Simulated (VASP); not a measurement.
# Hf3H (P-6m2) in VASP: a series of runs, part 2 of 3

VASP 6.6.1. The steps go on from the part before.

## (3) Relaxation of cell and atoms, PBE

This run uses another cell than the first one, of 16.16 Å³/atom, 0.936 times its volume.

INCAR reads:

```
PREC = Accurate ; ENCUT = 600
EDIFF = 1E-7 ; ISMEAR = 0
SIGMA = 0.2 ; LREAL = F
LASPH = T ; NELM = 80
ALGO = Normal ; ISIF = 3
LWAVE = F ; LCHARG = F
GGA = PE ; IBRION = 2
NSW = 36 ; EDIFFG = -0.08
```

KPOINTS reads:

```
regular mesh
0
Gamma
  8 8 2
```

POSCAR reads:

```
Hf3H
1.0
    2.8224558400      0.0000000000      0.0000000000
   -1.4112279200      2.4443184600      0.0000000000
    0.0000000000      0.0000000000      9.3693974400
Hf H
3 1
Direct
    0.6666666700      0.3333333300      0.5000000000
    0.3333333300      0.6666666700      0.2463857700
    0.3333333300      0.6666666700      0.7536142300
    0.6666666700      0.3333333300      0.0000000000
```

Potentials or basis: VASP PAW PBE potentials, release 64 (Hf_pv, H).

Launch:

```sh
$ cat potpaw_PBE.64/Hf_pv/POTCAR potpaw_PBE.64/H/POTCAR > POTCAR
$ mpirun -np 1 vasp_std > vasp.out
```

OUTCAR:

```text
PREC = Accurate
   ENCUT = 600
   EDIFF = 1E-7
   ISMEAR = 0
   LREAL = F
   LASPH = T
   NELM = 80
   ISIF = 3
   GGA = PE
   IBRION = 2
   NSW = 36
   EDIFFG = -0.08

 ion  position               nearest neighbor table
   1  0.667  0.333  0.500-   2 2.88   3 2.88   2 2.88   3 2.88   2 2.88   3 2.88
   2  0.333  0.667  0.246-   1 2.88   1 2.88   1 2.88
   3  0.333  0.667  0.754-   1 2.88   1 2.88   1 2.88
   4  0.667  0.333  0.000-

  LATTYP: Found a hexagonal cell.
 ALAT       =     2.8224558400
 C/A-ratio  =     3.3195904457

  Lattice vectors:

 A1 = (   2.8224558400,   0.0000000000,   0.0000000000)
 A2 = (  -1.4112279200,   2.4443184600,   0.0000000000)
 A3 = (   0.0000000000,   0.0000000000,   9.3693974400)

Analysis of symmetry for initial positions (statically):
=====================================================================
 Subroutine PRICEL returns:
 Original cell was already a primitive cell.

 Routine SETGRP: Setting up the symmetry group for a
 hexagonal supercell.

 Subroutine GETGRP returns: Found 12 space group operations
 (whereof 12 operations were pure point group operations)
 out of a pool of 24 trial point group operations.

The static configuration has the point symmetry D_3h.

Analysis of symmetry for dynamics (positions and initial velocities):
=====================================================================
 Subroutine PRICEL returns:
 Original cell was already a primitive cell.

 Routine SETGRP: Setting up the symmetry group for a
 hexagonal supercell.

 Subroutine GETGRP returns: Found 12 space group operations
 (whereof 12 operations were pure point group operations)
 out of a pool of 24 trial point group operations.

The dynamic configuration has the point symmetry D_3h.

 Subroutine INISYM returns: Found 12 space group operations
 (whereof 12 operations are pure point group operations),
 and found     1 'primitive' translations

----------------------------------------------------------------------------------------

                                     Primitive cell

  volume of cell :      64.6393

  direct lattice vectors                    reciprocal lattice vectors
     2.822455840  0.000000000  0.000000000     0.354301380  0.204555997  0.000000000
    -1.411227920  2.444318460  0.000000000     0.000000000  0.409111994  0.000000000
     0.000000000  0.000000000  9.369397440     0.000000000  0.000000000  0.106730449

  length of vectors
     2.822455840  2.822455841  9.369397440     0.409111995  0.409111994  0.106730449

  position of ions in fractional coordinates (direct lattice)
     0.666666670  0.333333330  0.500000000
     0.333333330  0.666666670  0.246385770
     0.333333330  0.666666670  0.753614230
     0.666666670  0.333333330  0.000000000

  ion indices of the primitive-cell ions
   primitive index   ion index
                 1           1
                 2           2
                 3           3
                 4           4

----------------------------------------------------------------------------------------

 KPOINTS: regular mesh

[... 49 lines left out ...]
   ions per type =               3   1
   NGX,Y,Z   is equivalent  to a cutoff of  14.14, 14.14, 14.19 a.u.
   NGXF,Y,Z  is equivalent  to a cutoff of  28.27, 28.27, 28.39 a.u.
 SYSTEM =  unknown system
   PREC   = accura    normal or accurate (medium, high low for compatibility)
   ISTART =      0    job   : 0-new  1-cont  2-samecut
   ICHARG =      2    charge: 1-file 2-atom 10-const
   ISPIN  =      1    spin polarized calculation?
   LNONCOLLINEAR =      F non collinear calculations
   LSORBIT =      F    spin-orbit coupling
   LASPH  =      T    aspherical Exc in radial PAW
   ENCUT  =  600.0 eV  44.10 Ry    6.64 a.u.   5.64  5.64 18.71*2*pi/ulx,y,z
   NELM   =     80;   NELMIN=  2; NELMDL= -5     # of ELM steps
   EDIFF  = 0.1E-06   stopping-criterion for ELM
   LREAL  =      F    real-space projection
   EDIFFG = -.8E-01   stopping-criterion for IOM
   NSW    =     36    number of steps for IOM
   IBRION =      2    ionic relax: 0-MD 1-quasi-New 2-CG
   NFREE  =      1    steps in history (QN), initial steepest desc. (CG)
   ISIF   =      3    stress and relaxation
   ISYM   =      2    0-nonsym 1-usesym 2-fastsym
   POTIM  = 0.5000    time-step for ionic-motion
   TEBEG  =    0.0;   TEEND  =   0.0 temperature during run
   PSTRESS=    0.0 pullay stress
   NELECT =      31.0000    total number of electrons
   NUPDOWN=      -1.0000    fix difference up-down
   EMIN   =  10.00;   EMAX   =-10.00  energy-range for DOS
   EFERMI =   0.00;   METHOD = LEGACY
   ISMEAR =     0;   SIGMA  =   0.20  broadening in eV -4-tet -1-fermi 0-gaus
   EFERMI_NEDOS =   21; number of points for ismear=-14 and -15
   IALGO  =     38    algorithm
   IMIX   =      4    mixing-type and parameters
     AMIX     =   0.40;   BMIX     =  1.00
     AMIX_MAG =   1.60;   BMIX_MAG =  1.00
  volume/ion in A,a.u.               =      16.16       109.05
  Fermi-wavevector in a.u.,A,eV,Ry     =   1.281435  2.421561 22.341790  1.642075
  Thomas-Fermi vector in A             =   2.413805
   LORBIT       =      0    0 simple, 1 ext, 2 COOP (PROOUT), +10 PAW based schemes
   GGA     = PE    functional components
   LHFCALC =     F    Hartree Fock is set to
   AEXX    =    0.0000 exact exchange contribution
   IVDW    =     0    specifies the selected vdW correction
   LEPSILON=     F    determine dielectric tensor
   LRPA    =     F    only Hartree local field effects (RPA)
 conjugate gradient relaxation of ions
 non-spin polarized calculation
 Gauss-broadening in eV      SIGMA  =   0.20
  energy-cutoff  :      600.00
  volume of cell :       64.64
 maximum number of plane-waves:      2173
 NGX is ok and might be reduce to    24
   NGX = 11   NGY = 11   NGZ = 37

--------------------------------------- Ionic step        1  -------------------------------------------

 number of electron      31.0000000 magnetization

 Free energy of the ion-electron system (eV)
  ---------------------------------------------------
  ext. energy  EPLUGINS =         0.00000000
  ---------------------------------------------------
  free energy    TOTEN  =       -29.77358698 eV

  energy without entropy =      -29.71978481  energy(sigma->0) =      -29.74668589

------------------------ aborting loop because EDIFF is reached ----------------------------------------

  FORCE on cell =-STRESS in cart. coord.  units (eV):
  Direction    XX          YY          ZZ          XY          YZ          ZX
  --------------------------------------------------------------------------------------
  -------------------------------------------------------------------------------------
  Total       15.5460627     15.5460627      4.3967850      0.0000000      0.0000000      0.0000000
  in kB      385.3313933    385.3313938    108.9806030      0.0000000      0.0000000      0.0000000
  external PRESSURE =     293.2144634 kB  Pullay stress =       0.0000000 kB
[... 25 lines left out ...]
--------------------------------------- Ionic step        2  -------------------------------------------

 number of electron      31.0000006 magnetization

 E-fermi :   2.8416     XC(G=0):  -9.7797

 val. band max:        2.8045131648   @ k =   0.2500   0.1250   0.0000
 cond. band min:       2.8457911330   @ k =   0.3750   0.1250   0.0000
 fundamental gap:      0.0412779681
 Fermi energy:         2.8415900985

 k-point     1 :       0.0000    0.0000    0.0000
  band No.  band energies     occupation
      1     -28.6771      2.00000
      2     -28.6336      2.00000
      3     -28.2959      2.00000
      4     -28.2959      2.00000
      5     -28.2941      2.00000
      6     -28.2941      2.00000
[... 498 lines left out ...]
  FREE ENERGIE OF THE ION-ELECTRON SYSTEM (eV)
  ---------------------------------------------------
  free  energy   TOTEN  =       -31.5917873519 eV

  energy  without entropy=      -31.5181551526  energy(sigma->0) =      -31.55497125

[... ionic steps 4 to 11 ...]

--------------------------------------- Ionic step       12  -------------------------------------------

 number of electron      31.0000004 magnetization

------------------------ aborting loop because EDIFF is reached ----------------------------------------
[... 71 lines left out ...]
--------------------------------------- Ionic step       14  -------------------------------------------

 number of electron      31.0000003 magnetization

 Free energy of the ion-electron system (eV)
  ---------------------------------------------------
  ext. energy  EPLUGINS =         0.00000000
  ---------------------------------------------------
  free energy    TOTEN  =       -33.22621844 eV

  energy without entropy =      -33.16814327  energy(sigma->0) =      -33.19718086

 E-fermi :   4.9761     XC(G=0): -11.3281

 val. band max:        4.9290766517   @ k =   0.3750  -0.0000   0.5000
 cond. band min:       4.9900816267   @ k =   0.2500   0.1250   0.0000
 fundamental gap:      0.0610049750
 Fermi energy:         4.9760864966

 k-point     1 :       0.0000    0.0000    0.0000
  band No.  band energies     occupation
      1     -25.9765      2.00000
      2     -25.8601      2.00000
      3     -25.3437      2.00000
      4     -25.3437      2.00000
      5     -25.2806      2.00000
      6     -25.2806      2.00000
[... 460 lines left out ...]
  FREE ENERGIE OF THE ION-ELECTRON SYSTEM (eV)
  ---------------------------------------------------
  free  energy   TOTEN  =       -33.2262184444 eV

  energy  without entropy=      -33.1681432733  energy(sigma->0) =      -33.19718086

 reached required accuracy - stopping structural energy minimisation
```

CONTCAR:

```text
Hf3H
   1.00000000000000
     3.1747729351549152   -0.0000000000000000   -0.0000000000000000
    -1.5873864675774576    2.7494340151266683    0.0000000000000000
    -0.0000000000000000    0.0000000000000000    7.8895841192185188
  Hf              H
     3     1
Direct
     0.6666666699999979    0.3333333300000021    0.5000000000000000
     0.3333333300000021    0.6666666699999979    0.1846662925962986
     0.3333333300000021    0.6666666699999979    0.8153337074037014
     0.6666666699999979    0.3333333300000021    0.0000000000000000

  0.00000000E+00  0.00000000E+00  0.00000000E+00
  0.00000000E+00  0.00000000E+00  0.00000000E+00
  0.00000000E+00  0.00000000E+00  0.00000000E+00
  0.00000000E+00  0.00000000E+00  0.00000000E+00
```

Wall time 2.8 min (1 thread of Intel Xeon 6975P-C (Granite Rapids), shared host); peak memory 0.22 GiB.

Results:

| Quantity | Value |
| --- | --- |
| Free energy | -33.2262 eV |
| Relaxed volume | 17.22 Å³/atom |
| Relaxed cell | a = 3.175 Å, b = 3.175 Å, c = 7.890 Å, α = 90.00°, β = 90.00°, γ = 120.00° |
| Space group after relaxing (to 0.05 Å) | P-6m2 (No. 187) |
| Energy gained by relaxing | 863.2 meV/atom |
| Ionic steps | 14 |
| Pressure after relaxing | 0.2 GPa |
| Largest force after relaxing | 0.027 eV/Å |

Forces in eV/Å, atoms in the order of the input:
```
Hf   0.000  0.000  0.000
Hf   0.000  0.000 -0.027
Hf   0.000  0.000  0.027
H    0.000  0.000  0.000
```

Step by step:
| step | energy change (eV) | largest force (eV/Å) | pressure (GPa) | volume (Å³) |
| --- | --- | --- | --- | --- |
| 1 | 0.0000 | 3.2044 | 29.32 | 64.64 |
| 2 | -1.0662 | 0.0258 | -15.11 | 95.98 |
| 3 | -1.8182 | 0.8922 | -4.15 | 81.65 |
| 4 | -1.8187 | 0.9239 | -3.72 | 81.28 |
| 5 | -2.2130 | 1.2714 | -2.82 | 78.29 |
| 6 | -2.5289 | 2.3410 | 0.59 | 73.41 |
| 7 | -2.8257 | 2.1578 | -0.45 | 72.39 |
| 8 | -3.2992 | 0.0647 | 0.38 | 69.21 |
| 9 | -3.3020 | 1.0270 | -0.52 | 70.01 |
| 10 | -3.3174 | 0.6161 | -0.16 | 69.63 |
| 11 | -3.4377 | 0.2435 | -0.52 | 69.41 |
| 12 | -3.4518 | 0.0822 | -0.51 | 69.28 |
| 13 | -3.4517 | 0.0727 | -0.50 | 69.27 |
| 14 | -3.4526 | 0.0272 | 0.15 | 68.87 |

Final structure:
```
Hf H
1.0
     3.17477    0.00000    0.00000
    -1.58739    2.74943    0.00000
     0.00000    0.00000    7.88958
Hf H
3 1
Direct
  0.66667 0.33333 0.50000
  0.33333 0.66667 0.18467
  0.33333 0.66667 0.81533
  0.66667 0.33333 0.00000
```

Caveat: spin-orbit coupling is left out, which moves the levels of the heavy elements; the relaxation stopped at a loose force limit of 0.08 eV/Å, so its end isn't a converged minimum.

(Part 2 of 3 ends here.)
